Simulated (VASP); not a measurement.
# Co2C (Fm-3m) in VASP: single point with LDA

Aim: the single point of Co2C with LDA.

All numbers are computed with VASP 6.6.1; they aren't measurements. Logs are shortened: lines on timing, memory, paths and dates and some standing lists are left out, and cuts for length are marked.

### 1 The cell of the first run

The structure is cubic, space group Fm-3m (No. 225). The conventional cell has a = 4.767 Å, b = 4.767 Å, c = 4.767 Å, α = 90.00°, β = 90.00°, γ = 90.00°. Within 2.7 Å of C (site symmetry m-3m) lie 8 Co at 2.06 Å. Within 2.7 Å of Co (site symmetry -43m) lie 4 C at 2.06 Å and 6 Co at 2.38 Å.

### 2 Single point, LDA

The input, INCAR:

```
ALGO = Normal
EDIFF = 1E-6
ENCUT = 600
GGA = CA
GGA_COMPAT = False
ISIF = 2
ISMEAR = -1
LASPH = True
LCHARG = True
LELF = True
LREAL = False
LVHAR = True
LWAVE = False
NBANDS = 18
NELM = 120
PREC = Accurate
SIGMA = 0.1
```

The input, KPOINTS:

```
k-points
0
Gamma
  12 12 12
```

The input, POSCAR:

```
Co2C
1.0
    0.0000000000      2.3833780000      2.3833780000
    2.3833780000      0.0000000000      2.3833780000
    2.3833780000      2.3833780000      0.0000000000
C Co
1 2
Direct
    0.0000000000      0.0000000000      0.0000000000
    0.2500000000      0.2500000000      0.2500000000
    0.7500000000      0.7500000000      0.7500000000
```

Potentials or basis: VASP PAW LDA potentials, release 64 (C, Co).

The run is started by

```console
$ cat potpaw_LDA.64/C/POTCAR potpaw_LDA.64/Co/POTCAR > POTCAR
$ mpirun -np 1 vasp_std > vasp.out
```

OUTCAR:

```text
EDIFF = 1E-6
   ENCUT = 600
   GGA = CA
   ISIF = 2
   ISMEAR = -1
   LASPH = True
   LREAL = False
   NELM = 120
   PREC = Accurate

 ion  position               nearest neighbor table
   1  0.000  0.000  0.000-   3 2.06   3 2.06   3 2.06   2 2.06   2 2.06   2 2.06   3 2.06   2 2.06

   2  0.250  0.250  0.250-   1 2.06   1 2.06   1 2.06   1 2.06   3 2.38   3 2.38   3 2.38   3 2.38
                             3 2.38   3 2.38
   3  0.750  0.750  0.750-   1 2.06   1 2.06   1 2.06   1 2.06   2 2.38   2 2.38   2 2.38   2 2.38
                             2 2.38   2 2.38

  LATTYP: Found a face centered cubic cell.
 ALAT       =     4.7667560000

  Lattice vectors:

 A1 = (   0.0000000000,   2.3833780000,   2.3833780000)
 A2 = (   2.3833780000,   0.0000000000,   2.3833780000)
 A3 = (   2.3833780000,   2.3833780000,   0.0000000000)

Analysis of symmetry for initial positions (statically):
=====================================================================
 Subroutine PRICEL returns:
 Original cell was already a primitive cell.

 Routine SETGRP: Setting up the symmetry group for a
 face centered cubic supercell.

 Subroutine GETGRP returns: Found 48 space group operations
 (whereof 48 operations were pure point group operations)
 out of a pool of 48 trial point group operations.

The static configuration has the point symmetry O_h .

Analysis of symmetry for dynamics (positions and initial velocities):
=====================================================================
 Subroutine PRICEL returns:
 Original cell was already a primitive cell.

 Routine SETGRP: Setting up the symmetry group for a
 face centered cubic supercell.

 Subroutine GETGRP returns: Found 48 space group operations
 (whereof 48 operations were pure point group operations)
 out of a pool of 48 trial point group operations.

The dynamic configuration has the point symmetry O_h .

 Subroutine INISYM returns: Found 48 space group operations
 (whereof 48 operations are pure point group operations),
 and found     1 'primitive' translations

----------------------------------------------------------------------------------------

                                     Primitive cell

  volume of cell :      27.0775

  direct lattice vectors                    reciprocal lattice vectors
     0.000000000  2.383378000  2.383378000    -0.209786278  0.209786278  0.209786278
     2.383378000  0.000000000  2.383378000     0.209786278 -0.209786278  0.209786278
     2.383378000  2.383378000  0.000000000     0.209786278  0.209786278 -0.209786278

  length of vectors
     3.370605492  3.370605492  3.370605492     0.363360492  0.363360492  0.363360492

  position of ions in fractional coordinates (direct lattice)
     0.000000000  0.000000000  0.000000000
     0.250000000  0.250000000  0.250000000
     0.750000000  0.750000000  0.750000000

  ion indices of the primitive-cell ions
   primitive index   ion index
                 1           1
                 2           2
                 3           3

----------------------------------------------------------------------------------------

 KPOINTS: k-points

Automatic generation of k-mesh.
 Grid dimensions read from file:
 generate k-points for:   12   12   12

 Generating k-lattice:

  Cartesian coordinates                     Fractional coordinates (reciprocal lattice)
    -0.017482190  0.017482190  0.017482190     0.083333333  0.000000000  0.000000000
     0.017482190 -0.017482190  0.017482190     0.000000000  0.083333333  0.000000000
     0.017482190  0.017482190 -0.017482190     0.000000000  0.000000000  0.083333333

  Length of vectors
     0.030280041  0.030280041  0.030280041

  Shift w.r.t. Gamma in fractional coordinates (k-lattice)
     0.000000000  0.000000000  0.000000000

 Subroutine IBZKPT returns following result:
 ===========================================

 Found     72 irreducible k-points:

 Following reciprocal coordinates:
            Coordinates               Weight
  0.000000  0.000000  0.000000      1.000000
  0.083333  0.000000  0.000000      8.000000
  0.166667  0.000000  0.000000      8.000000
  0.250000  0.000000  0.000000      8.000000
  0.333333  0.000000  0.000000      8.000000
  0.416667  0.000000  0.000000      8.000000
[... 16 lines left out ...]
  0.500000  0.166667  0.000000     24.000000
 -0.416667  0.166667  0.000000     24.000000
 [... further k-points ...]
   k-points           NKPTS =     72   k-points in BZ     NKDIM =     72   number of bands    NBANDS=     18
   number of dos      NEDOS =    301   number of ions     NIONS =      3
   total plane-waves  NPLWV =  21952
   dimension x,y,z NGX =    28 NGY =   28 NGZ =   28
   dimension x,y,z NGXF=    56 NGYF=   56 NGZF=   56
   ions per type =               1   2
   NGX,Y,Z   is equivalent  to a cutoff of  13.81, 13.81, 13.81 a.u.
   NGXF,Y,Z  is equivalent  to a cutoff of  27.62, 27.62, 27.62 a.u.
 SYSTEM =  unknown system
   PREC   = accura    normal or accurate (medium, high low for compatibility)
   ISTART =      0    job   : 0-new  1-cont  2-samecut
   ICHARG =      2    charge: 1-file 2-atom 10-const
   ISPIN  =      1    spin polarized calculation?
   LNONCOLLINEAR =      F non collinear calculations
   LSORBIT =      F    spin-orbit coupling
   LASPH  =      T    aspherical Exc in radial PAW
   ENCUT  =  600.0 eV  44.10 Ry    6.64 a.u.   6.73  6.73  6.73*2*pi/ulx,y,z
   NELM   =    120;   NELMIN=  2; NELMDL= -5     # of ELM steps
   EDIFF  = 0.1E-05   stopping-criterion for ELM
   LREAL  =      F    real-space projection
   EDIFFG = 0.1E-04   stopping-criterion for IOM
   NSW    =      0    number of steps for IOM
   IBRION =     -1    ionic relax: 0-MD 1-quasi-New 2-CG
   NFREE  =      0    steps in history (QN), initial steepest desc. (CG)
   ISIF   =      2    stress and relaxation
   ISYM   =      2    0-nonsym 1-usesym 2-fastsym
   POTIM  = 0.5000    time-step for ionic-motion
   TEBEG  =    0.0;   TEEND  =   0.0 temperature during run
   PSTRESS=    0.0 pullay stress
   NELECT =      22.0000    total number of electrons
   NUPDOWN=      -1.0000    fix difference up-down
   EMIN   =  10.00;   EMAX   =-10.00  energy-range for DOS
   EFERMI =   0.00;   METHOD = LEGACY
   ISMEAR =    -1;   SIGMA  =   0.10  broadening in eV -4-tet -1-fermi 0-gaus
   EFERMI_NEDOS =   21; number of points for ismear=-14 and -15
   IALGO  =     38    algorithm
   IMIX   =      4    mixing-type and parameters
     AMIX     =   0.40;   BMIX     =  1.00
     AMIX_MAG =   1.60;   BMIX_MAG =  1.00
  volume/ion in A,a.u.               =       9.03        60.91
  Fermi-wavevector in a.u.,A,eV,Ry     =   1.527611  2.886766 31.750496  2.333596
  Thomas-Fermi vector in A             =   2.635483
   LORBIT       =      0    0 simple, 1 ext, 2 COOP (PROOUT), +10 PAW based schemes
   GGA     = CA    functional components
   LHFCALC =     F    Hartree Fock is set to
   AEXX    =    0.0000 exact exchange contribution
   IVDW    =     0    specifies the selected vdW correction
   LEPSILON=     F    determine dielectric tensor
   LRPA    =     F    only Hartree local field effects (RPA)
 non-spin polarized calculation
  energy-cutoff  :      600.00
  volume of cell :       27.08
 maximum number of plane-waves:       934
   NGX = 13   NGY = 13   NGZ = 13

 number of electron      22.0000006 magnetization

 Free energy of the ion-electron system (eV)
  ---------------------------------------------------
  ext. energy  EPLUGINS =         0.00000000
  ---------------------------------------------------
  free energy    TOTEN  =       -25.91579004 eV

  energy without entropy =      -25.79590211  energy(sigma->0) =      -25.85584608

 E-fermi :  10.1233     XC(G=0): -13.7067

 val. band max:       10.1192408814   @ k =   0.4167   0.2500   0.0833
 cond. band min:      10.1280417494   @ k =   0.3333   0.2500   0.0000
 fundamental gap:      0.0088008680
 Fermi energy:        10.1233412232

 k-point     1 :       0.0000    0.0000    0.0000
  band No.  band energies     occupation
      1      -3.6045      2.00000
      2       4.4632      2.00000
      3       4.4632      2.00000
      4       4.4632      2.00000
      5       6.4526      2.00000
      6       6.4526      2.00000
[... 10 lines left out ...]
     17      19.5058      0.00000
     18      19.5058      0.00000

 k-point     2 :       0.0833    0.0000    0.0000
  band No.  band energies     occupation
      1      -3.5029      2.00000
      2       4.3852      2.00000
      3       4.5144      2.00000
      4       4.5144      2.00000
      5       6.5050      2.00000
      6       6.5050      2.00000
[... 10 lines left out ...]
     17      19.7530      0.00000
     18      19.7530      0.00000

 k-point     3 :       0.1667    0.0000    0.0000
  band No.  band energies     occupation
      1      -3.2107      2.00000
      2       4.1794      2.00000
      3       4.6600      2.00000
      4       4.6600      2.00000
      5       6.6630      2.00000
      6       6.6630      2.00000
[... 10 lines left out ...]
     17      20.3275      0.00000
     18      20.3275      0.00000

 k-point     4 :       0.2500    0.0000    0.0000
  band No.  band energies     occupation
      1      -2.7702      2.00000
      2       3.9049      2.00000
      3       4.8744      2.00000
      4       4.8744      2.00000
      5       6.9263      2.00000
      6       6.9263      2.00000
[... 375 lines left out ...]
      4       5.4967      2.00000
      5       7.2542      2.00000
      6       7.3157      2.00000
[... 10 lines left out ...]
     17      21.1250      0.00000
     18      21.4652      0.00000

 k-point    23 :       0.5000    0.1667    0.0000
  band No.  band energies     occupation
      1      -1.5576      2.00000
      2       3.5394      2.00000
      3       5.1157      2.00000
      4       5.5840      2.00000
      5       7.3843      2.00000
      6       7.6276      2.00000
[... 10 lines left out ...]
     17      21.3051      0.00000
     18      21.5998      0.00000

 k-point    24 :      -0.4167    0.1667    0.0000
  band No.  band energies     occupation
      1      -1.5118      2.00000
      2       3.6119      2.00000
      3       5.0644      2.00000
      4       5.5149      2.00000
      5       7.3408      2.00000
      6       7.9920      2.00000
[... 10 lines left out ...]
     17      21.1845      0.00000
     18      21.7809      0.00000

 [... further k-points ...]

------------------------ aborting loop because EDIFF is reached ----------------------------------------

  FORCE on cell =-STRESS in cart. coord.  units (eV):
  Direction    XX          YY          ZZ          XY          YZ          ZX
  --------------------------------------------------------------------------------------
  -------------------------------------------------------------------------------------
  Total       -3.7677825     -3.7677825     -3.7677825      0.0000000     -0.0000000      0.0000000
  in kB     -222.9398151   -222.9398151   -222.9398151      0.0000000     -0.0000000      0.0000000
  external PRESSURE =    -222.9398151 kB  Pullay stress =       0.0000000 kB

 VOLUME and BASIS-vectors are now :
 -----------------------------------------------------------------------------
  energy-cutoff  :      600.00
  volume of cell :       27.08
      direct lattice vectors                 reciprocal lattice vectors
     0.000000000  2.383378000  2.383378000    -0.209786278  0.209786278  0.209786278
     2.383378000  0.000000000  2.383378000     0.209786278 -0.209786278  0.209786278
     2.383378000  2.383378000  0.000000000     0.209786278  0.209786278 -0.209786278

 POSITION                                       TOTAL-FORCE (eV/Angst)
 -----------------------------------------------------------------------------------
      0.00000      0.00000      0.00000         0.000000      0.000000      0.000000
      1.19169      1.19169      1.19169         0.000000     -0.000000     -0.000000
      3.57507      3.57507      3.57507        -0.000000      0.000000      0.000000
 -----------------------------------------------------------------------------------
    total drift:                                0.000000      0.000000      0.000000

  FREE ENERGIE OF THE ION-ELECTRON SYSTEM (eV)
  ---------------------------------------------------
  free  energy   TOTEN  =       -25.9157900426 eV

  energy  without entropy=      -25.7959021098  energy(sigma->0) =      -25.85584608
```

Wall time 45 s (1 thread of Intel Xeon 8481C, shared host); peak memory 0.17 GiB.

Results:

```yaml
Free_energy: -25.9158 eV
Pressure: -22.3 GPa
Band_gap_on_the_k_mesh: zero (bands 11 and 12 overlap by 1.33 eV)
```

Levels at points of the mesh, in eV from the Fermi level:
```csv
k point,band 8,band 9,band 10,band 11,band 12,band 13,band 14,band 15
"(0.00, 0.00, 0.00)",-0.03,-0.03,0.87,0.87,3.27,3.87,3.87,3.87
"(0.50, 0.00, 0.00)",-1.39,-1.39,-1.30,-1.30,-0.46,3.28,3.28,6.64
"(0.50, 0.50, 0.00)",-1.03,-1.03,-0.24,-0.24,0.10,0.81,1.39,6.30
```

Caveat: the cell stands under tension; the run has no spin polarisation.
